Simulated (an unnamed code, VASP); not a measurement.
# Sc3Al in VASP and in the unnamed code

```xyz
4
Lattice="4.3146 0.0000 0.0000 0.0000 4.3146 0.0000 0.0000 0.0000 4.3146" Properties=species:S:1:pos:R:3 pbc="T T T"
Sc    2.1573    0.0000    2.1573
Sc    0.0000    2.1573    2.1573
Sc    2.1573    2.1573    0.0000
Al    0.0000    0.0000    0.0000
```

Alike in both runs: functional LDA; k mesh 10 × 10 × 10; occupations gaussian, width 0.1 eV; no spin polarisation.

The unnamed code relaxed the structure, and its values are those at the end. VASP's run is a single point on that final structure, the one shown.

|  | VASP | unnamed code |
| --- | --- | --- |
| version | VASP 6.6.1 | unnamed code |
| potentials or method | VASP PAW LDA potentials, release 64 (Sc_sv, Al) | scalar-relativistic, plane waves, PAW |
| plane-wave cutoff (eV) | 520 | 420 |
| valence electrons in the cell | 36 | 36 |

|  | VASP | unnamed code | unnamed code less VASP |
| --- | --- | --- | --- |
| gap on the k mesh at the Fermi level (eV) | none | none | - |
| pressure (GPa) | 0.1 | 0.0 | -0.15 |

LDA's correlation is that of Perdew and Zunger in VASP and of Perdew and Wang (1992) in the unnamed code. A gap of «none» marks a metal or a gap that the smearing closes.

How long it took:

- unnamed code: 29 s of wall time on 1 thread of an Intel Xeon Platinum 8175M (Skylake/Cascade Lake), started by `dft run input.yaml --threads 1 --pin off --max-ram 2560MiB --backend cpu --events-out ev --progress --plain --runs-dir out`.

Each time is that of a single run on a shared host, so it is rough. The unnamed code's time covers its whole relaxation, of 5 steps. The unnamed code was a development build. These times show the scale of the cost.
